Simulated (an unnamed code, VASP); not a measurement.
SnO2: VASP beside the unnamed code

File POSCAR:

```
SnO2
1.0
    1.6035034200      0.9257831262      4.7602495585
   -1.6035034200      0.9257831262      4.7602495585
    0.0000000000     -1.8515662524      4.7602495585
Sn O
1 2
Direct
    0.5000000000      0.5000000000      0.5000000000
    0.2371700000      0.2371700000      0.2371700000
    0.7628300000      0.7628300000      0.7628300000
```

File INCAR.step1:

```
  PREC = Accurate
  ENCUT = 520
  ISMEAR = 0
  SIGMA = 0.01
  LREAL = False
  LASPH = True
  NELM = 60
  NBANDS = 20
  GGA = PE
  ALGO = Normal
  EDIFF = 1E-4
  LWAVE = True
  LCHARG = False
```

INCAR.step2

```
  PREC = Accurate
  ENCUT = 520
  EDIFF = 1E-6
  ISMEAR = 0
  SIGMA = 0.01
  LREAL = False
  LASPH = True
  NELM = 60
  ALGO = Normal
  ISIF = 2
  LWAVE = False
  LCHARG = False
  METAGGA = R2SCAN
  LMIXTAU = True
  NBANDS = 20
  ISTART = 1
```

File KPOINTS:

```
regular mesh
0
Gamma
  8 8 8
```

Input for the unnamed code:

```yaml
crystal:
  lattice:
    - [1.6035034200255505, 0.9257831261979335, 4.760249558534553]
    - [-1.6035034200255505, 0.9257831261979335, 4.760249558534553]
    - [0.0, -1.851566252395867, 4.760249558534553]
  atoms:
    - { symbol: Sn, position: [0.5, 0.5, 0.5] }
    - { symbol: O, position: [0.23717, 0.23717, 0.23717] }
    - { symbol: O, position: [0.76283, 0.76283, 0.76283] }
basis:
  ecutwfc: 600.0
kpoints:
  mp_grid:
    grid: [8, 8, 8]
hamiltonian:
  xc: r2scan
scf:
  convergence:
    dr2_threshold: 1.0e-10
  occupations:
    method: fixed
output:
  stress: true
```

Alike in both runs: task single point; functional r2SCAN; k mesh 8 × 8 × 8; no spin polarisation.

|  | VASP | unnamed code |
| --- | --- | --- |
| version | VASP 6.6.1 | unnamed code |
| potentials or method | VASP PAW PBE potentials, release 64 (Sn_d, O), cutoff 520 eV | plane waves, PAW |
| occupations | gaussian, width 0.01 eV | fixed |
| valence electrons in the cell | 26 | 26 |

|  | VASP | unnamed code | unnamed code less VASP |
| --- | --- | --- | --- |
| pressure (GPa) | -2.5 | -3.5 | -1.02 |
| traceless stress, the component that is largest in VASP (GPa) | -1.07 | -0.47 | +0.600 |

VASP's potentials were made for PBE, not for r2SCAN.

Time and hardware:

|  | VASP | unnamed code |
| --- | --- | --- |
| wall time | not given | 5.1 s |
| run on | 1 core | 1 thread |
| processor | Intel Xeon Platinum 8559C (Emerald Rapids) | Intel Xeon at 2.3 GHz |
| launch command | `mpirun -np 1 vasp_std > vasp.out` | not recorded |

Each time is that of a single run on a host shared with other jobs, which can slow it. A run may also have computed things that aren't shown. The unnamed code was a development build.
